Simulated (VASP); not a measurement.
# PrYSe3 (C2/m) in VASP: single point with PBE

Aim: the single point of PrYSe3 with PBE.

Program: VASP 6.6.1. These are calculated values, not measurements. Logs are shortened: lines on timing, memory, paths and dates and some standing lists are left out, and cuts for length are marked.

### Step 1. The cell of the first run

Symmetry: C2/m, No. 12, monoclinic system. Conventional cell: a = 6.156 Å, b = 11.556 Å, c = 5.391 Å, α = 90.00°, β = 105.96°, γ = 90.00°. Pr (site symmetry 2/m) has 4 Se at 2.84 to 3.08 Å and 2 Y at 3.49 Å within 3.7 Å. Within 3.6 Å of Y (site symmetry 2/m) lie 2 Se at 2.70 Å and 2 Pr at 3.49 Å. Within 3.6 Å of Se (site symmetry 2/m) lie 2 Y at 2.70 Å and 2 Se at 2.94 Å and 2 Pr at 3.08 Å. Se (site symmetry 2) has 1 Pr at 2.84 Å and 3 Se at 2.94 to 3.08 Å within 3.7 Å.

The cell was built from a structure type or drawn by symmetry, and may not be a known phase.

### Step 2. Single point, PBE

File INCAR:

```
PREC = Accurate
ENCUT = 500
EDIFF = 1E-6
ISMEAR = 0
SIGMA = 0.15
LREAL = False
LASPH = True
NELM = 200
ALGO = Normal
ISIF = 2
LWAVE = False
LCHARG = True
GGA = PE
LELF = True
LVHAR = True
NBANDS = 28
GGA_COMPAT = False
LMAXMIX = 6
```

File KPOINTS:

```
regular mesh
0
Gamma
  2 2 3
```

File POSCAR:

```
PrYSe3
1.0
    3.0771387668     -5.7778663912     -0.0718182148
    3.0771387668      5.7778663912     -0.0718182148
   -1.3612828749      0.0000000000      5.2157849801
Pr Y Se
1 1 3
Direct
    0.0000000000      0.0000000000      0.0000000000
    0.5000000000      0.5000000000      0.5000000000
    0.5000000000      0.5000000000      0.0000000000
    0.2454470027      0.7545529973      0.0000000000
    0.7545529973      0.2454470027      0.0000000000
```

Potentials or basis: VASP PAW PBE potentials, release 64 (Pr_3, Y_sv, Se), 4f in core.

Launch:

```bash
> cat potpaw_PBE.64/Pr_3/POTCAR potpaw_PBE.64/Y_sv/POTCAR potpaw_PBE.64/Se/POTCAR > POTCAR
> mpirun -np 1 vasp_std > vasp.out
```

OUTCAR:

```text
PREC = Accurate
   ENCUT = 500
   EDIFF = 1E-6
   ISMEAR = 0
   LREAL = False
   LASPH = True
   NELM = 200
   ISIF = 2
   GGA = PE

 ion  position               nearest neighbor table
   1  0.000  0.000  0.000-   4 2.84   5 2.84   3 3.08   3 3.08   2 3.49   2 3.49
   2  0.500  0.500  0.500-   3 2.70   3 2.70   1 3.49   1 3.49
   3  0.500  0.500  0.000-   2 2.70   2 2.70   1 3.08   1 3.08
   4  0.245  0.755  0.000-   1 2.84
   5  0.755  0.245  0.000-   1 2.84

  LATTYP: Found a base centered monoclinic cell.
 ALAT       =     6.1559534911
 B/A-ratio  =     1.8771637569
 C/A-ratio  =     0.8756565958
 COS(beta)  =    -0.2750415469

  Lattice vectors:

 A1 = (   3.0771387668,  -5.7778663912,  -0.0718182148)
 A2 = (   3.0771387668,   5.7778663912,  -0.0718182148)
 A3 = (  -1.3612828749,   0.0000000000,   5.2157849801)

Analysis of symmetry for initial positions (statically):
=====================================================================
 Subroutine PRICEL returns:
 Original cell was already a primitive cell.

 Routine SETGRP: Setting up the symmetry group for a
 base centered monoclinic supercell.

 Subroutine GETGRP returns: Found  4 space group operations
 (whereof  4 operations were pure point group operations)
 out of a pool of  4 trial point group operations.

The static configuration has the point symmetry C_2h.

Analysis of symmetry for dynamics (positions and initial velocities):
=====================================================================
 Subroutine PRICEL returns:
 Original cell was already a primitive cell.

 Routine SETGRP: Setting up the symmetry group for a
 base centered monoclinic supercell.

 Subroutine GETGRP returns: Found  4 space group operations
 (whereof  4 operations were pure point group operations)
 out of a pool of  4 trial point group operations.

The dynamic configuration has the point symmetry C_2h.

 Subroutine INISYM returns: Found  4 space group operations
 (whereof  4 operations are pure point group operations),
 and found     1 'primitive' translations

----------------------------------------------------------------------------------------

                                     Primitive cell

  volume of cell :     184.3362

  direct lattice vectors                    reciprocal lattice vectors
     3.077138767 -5.777866391 -0.071818215     0.163484457 -0.086537134  0.042668283
     3.077138767  5.777866391 -0.071818215     0.163484457  0.086537134  0.042668283
    -1.361282875  0.000000000  5.215784980     0.004502165  0.000000000  0.192900728

  length of vectors
     6.546577799  6.546577799  5.390501278     0.189832625  0.189832625  0.192953260

  position of ions in fractional coordinates (direct lattice)
     0.000000000  0.000000000  0.000000000
     0.500000000  0.500000000  0.500000000
     0.500000000  0.500000000  0.000000000
     0.245447003  0.754552997  0.000000000
     0.754552997  0.245447003  0.000000000

  ion indices of the primitive-cell ions
   primitive index   ion index
                 1           1
                 2           2
                 3           3
                 4           4
                 5           5

----------------------------------------------------------------------------------------

 KPOINTS: regular mesh

Automatic generation of k-mesh.
 Grid dimensions read from file:
 generate k-points for:    2    2    3

 Generating k-lattice:

  Cartesian coordinates                     Fractional coordinates (reciprocal lattice)
     0.081742228 -0.043268567  0.021334142     0.500000000 -0.000000000  0.000000000
     0.081742228  0.043268567  0.021334142    -0.000000000  0.500000000  0.000000000
     0.001500722  0.000000000  0.064300243     0.000000000  0.000000000  0.333333333

  Length of vectors
     0.094916313  0.094916313  0.064317753

  Shift w.r.t. Gamma in fractional coordinates (k-lattice)
     0.000000000  0.000000000  0.000000000

 Subroutine IBZKPT returns following result:
 ===========================================

 Found      6 irreducible k-points:

 Following reciprocal coordinates:
            Coordinates               Weight
  0.000000  0.000000  0.000000      1.000000
  0.500000  0.000000  0.000000      2.000000
  0.500000  0.500000  0.000000      1.000000
  0.000000  0.000000  0.333333      2.000000
  0.500000 -0.000000  0.333333      4.000000
  0.500000  0.500000  0.333333      2.000000
   k-points           NKPTS =      6   k-points in BZ     NKDIM =      6   number of bands    NBANDS=     28
   number of dos      NEDOS =    301   number of ions     NIONS =      5
   total plane-waves  NPLWV =  92160
   dimension x,y,z NGX =    48 NGY =   48 NGZ =   40
   dimension x,y,z NGXF=    96 NGYF=   96 NGZF=   80
   ions per type =               1   1   3
   NGX,Y,Z   is equivalent  to a cutoff of  12.19, 12.19, 12.34 a.u.
   NGXF,Y,Z  is equivalent  to a cutoff of  24.38, 24.38, 24.67 a.u.
 SYSTEM =  unknown system
   PREC   = accura    normal or accurate (medium, high low for compatibility)
   ISTART =      0    job   : 0-new  1-cont  2-samecut
   ICHARG =      2    charge: 1-file 2-atom 10-const
   ISPIN  =      1    spin polarized calculation?
   LNONCOLLINEAR =      F non collinear calculations
   LSORBIT =      F    spin-orbit coupling
   LASPH  =      T    aspherical Exc in radial PAW
   ENCUT  =  500.0 eV  36.75 Ry    6.06 a.u.  11.94 11.94  9.83*2*pi/ulx,y,z
   NELM   =    200;   NELMIN=  2; NELMDL= -5     # of ELM steps
   EDIFF  = 0.1E-05   stopping-criterion for ELM
   LREAL  =      F    real-space projection
   EDIFFG = 0.1E-04   stopping-criterion for IOM
   NSW    =      0    number of steps for IOM
   IBRION =     -1    ionic relax: 0-MD 1-quasi-New 2-CG
   NFREE  =      0    steps in history (QN), initial steepest desc. (CG)
   ISIF   =      2    stress and relaxation
   ISYM   =      2    0-nonsym 1-usesym 2-fastsym
   POTIM  = 0.5000    time-step for ionic-motion
   TEBEG  =    0.0;   TEEND  =   0.0 temperature during run
   PSTRESS=    0.0 pullay stress
   NELECT =      40.0000    total number of electrons
   NUPDOWN=      -1.0000    fix difference up-down
   EMIN   =  10.00;   EMAX   =-10.00  energy-range for DOS
   EFERMI =   0.00;   METHOD = LEGACY
   ISMEAR =     0;   SIGMA  =   0.15  broadening in eV -4-tet -1-fermi 0-gaus
   EFERMI_NEDOS =   21; number of points for ismear=-14 and -15
   IALGO  =     38    algorithm
   IMIX   =      4    mixing-type and parameters
     AMIX     =   0.40;   BMIX     =  1.00
     AMIX_MAG =   1.60;   BMIX_MAG =  1.00
  volume/ion in A,a.u.               =      36.87       248.79
  Fermi-wavevector in a.u.,A,eV,Ry     =   0.983765  1.859046 13.167624  0.967793
  Thomas-Fermi vector in A             =   2.114947
   LORBIT       =      0    0 simple, 1 ext, 2 COOP (PROOUT), +10 PAW based schemes
   GGA     = PE    functional components
   LHFCALC =     F    Hartree Fock is set to
   AEXX    =    0.0000 exact exchange contribution
   IVDW    =     0    specifies the selected vdW correction
   LEPSILON=     F    determine dielectric tensor
   LRPA    =     F    only Hartree local field effects (RPA)
 non-spin polarized calculation
 Gauss-broadening in eV      SIGMA  =   0.15
  energy-cutoff  :      500.00
  volume of cell :      184.34
 maximum number of plane-waves:      4693
 NGX is ok and might be reduce to    48
   NGX = 23   NGY = 23   NGZ = 19

 number of electron      40.0000002 magnetization

 Free energy of the ion-electron system (eV)
  ---------------------------------------------------
  ext. energy  EPLUGINS =         0.00000000
  ---------------------------------------------------
  free energy    TOTEN  =       -23.97027319 eV

  energy without entropy =      -23.96463268  energy(sigma->0) =      -23.96745294

 E-fermi :   1.8970     XC(G=0):  -8.0671

 val. band max:        1.6938835391   @ k =   0.0000   0.0000   0.3333
 cond. band min:       2.1045563060   @ k =   0.5000   0.0000   0.0000
 fundamental gap:      0.4106727670
 Fermi energy:         1.8970013576

 k-point     1 :       0.0000    0.0000    0.0000
  band No.  band energies     occupation
      1     -41.9746      2.00000
      2     -34.7047      2.00000
      3     -22.1322      2.00000
      4     -21.9315      2.00000
      5     -21.8348      2.00000
      6     -16.8328      2.00000
[... 20 lines left out ...]
     27       4.6510      0.00000
     28       4.9841      0.00000

 k-point     2 :       0.5000    0.0000    0.0000
  band No.  band energies     occupation
      1     -41.9746      2.00000
      2     -34.7049      2.00000
      3     -22.1322      2.00000
      4     -21.9311      2.00000
      5     -21.8241      2.00000
      6     -16.8808      2.00000
[... 20 lines left out ...]
     27       3.9693      0.00000
     28       4.4404      0.00000

 k-point     3 :       0.5000    0.5000    0.0000
  band No.  band energies     occupation
      1     -41.9746      2.00000
      2     -34.7046      2.00000
      3     -22.1324      2.00000
      4     -21.9315      2.00000
      5     -21.8348      2.00000
      6     -16.8335      2.00000
[... 20 lines left out ...]
     27       4.4989      0.00000
     28       4.6859      0.00000

 k-point     4 :       0.0000    0.0000    0.3333
  band No.  band energies     occupation
      1     -41.9746      2.00000
      2     -34.7048      2.00000
      3     -22.1315      2.00000
      4     -21.9521      2.00000
      5     -21.8289      2.00000
      6     -16.8385      2.00000
[... 20 lines left out ...]
     27       4.4965      0.00000
     28       4.7249      0.00000

 k-point     5 :       0.5000   -0.0000    0.3333
  band No.  band energies     occupation
      1     -41.9746      2.00000
      2     -34.7045      2.00000
      3     -22.1316      2.00000
      4     -21.9537      2.00000
      5     -21.8345      2.00000
      6     -16.8719      2.00000
[... 20 lines left out ...]
     27       4.8816      0.00000
     28       4.9439      0.00000

 k-point     6 :       0.5000    0.5000    0.3333
  band No.  band energies     occupation
      1     -41.9746      2.00000
      2     -34.7047      2.00000
      3     -22.1317      2.00000
      4     -21.9521      2.00000
      5     -21.8289      2.00000
      6     -16.8392      2.00000
[... 20 lines left out ...]
     27       4.5876      0.00000
     28       4.6954      0.00000

------------------------ aborting loop because EDIFF is reached ----------------------------------------

  FORCE on cell =-STRESS in cart. coord.  units (eV):
  Direction    XX          YY          ZZ          XY          YZ          ZX
  --------------------------------------------------------------------------------------
  -------------------------------------------------------------------------------------
  Total        0.0895128     -0.0327909      0.1826265      0.0000000      0.0000000     -0.0404439
  in kB        0.7780094     -0.2850056      1.5873170      0.0000000      0.0000000     -0.3515222
  external PRESSURE =       0.6934403 kB  Pullay stress =       0.0000000 kB

 VOLUME and BASIS-vectors are now :
 -----------------------------------------------------------------------------
  energy-cutoff  :      500.00
  volume of cell :      184.34
      direct lattice vectors                 reciprocal lattice vectors
     3.077138767 -5.777866391 -0.071818215     0.163484457 -0.086537134  0.042668283
     3.077138767  5.777866391 -0.071818215     0.163484457  0.086537134  0.042668283
    -1.361282875  0.000000000  5.215784980     0.004502165  0.000000000  0.192900728

 POSITION                                       TOTAL-FORCE (eV/Angst)
 -----------------------------------------------------------------------------------
      0.00000      0.00000      0.00000        -0.000000      0.000000      0.000000
      2.39650      0.00000      2.53607        -0.000000      0.000000      0.000000
      3.07714      0.00000     -0.07182        -0.000000      0.000000      0.000000
      3.07714      2.94155     -0.07182         0.000000      0.011867      0.000000
      3.07714     -2.94155     -0.07182        -0.000000     -0.011867     -0.000000
 -----------------------------------------------------------------------------------
    total drift:                               -0.000000     -0.000000      0.000000

  FREE ENERGIE OF THE ION-ELECTRON SYSTEM (eV)
  ---------------------------------------------------
  free  energy   TOTEN  =       -23.9702731909 eV

  energy  without entropy=      -23.9646326815  energy(sigma->0) =      -23.96745294
```

Wall time 56 s (1 thread of AMD EPYC 7R43 (Zen 3), shared host); peak memory 0.27 GiB.

Results:

```
Free energy            : -23.9703 eV
Pressure               : 0.1 GPa
Largest force          : 0.012 eV/Å
Band gap on the k mesh : zero (bands 20 and 21 overlap by 0.82 eV)
```

Forces in eV/Å, atoms in the order of the input:
```
Pr   0.000  0.000  0.000
Y    0.000  0.000  0.000
Se   0.000  0.000  0.000
Se   0.000  0.012  0.000
Se   0.000 -0.012  0.000
```

Stress tensor (GPa, compression positive):
```
 0.08  0.00 -0.04
 0.00 -0.03  0.00
-0.04  0.00  0.16
```

Caveat: the k points lie up to 0.60 Å⁻¹ apart, too coarse for converged energies and pressures of a metal; spin-orbit coupling is left out, which moves the levels of the heavy elements; the 4f electrons are frozen in the core, so they carry no moment and show no levels; the run has no spin polarisation. With open d or f shells a metallic result of PBE can be an artefact of self-interaction; +U or a hybrid may open a gap.
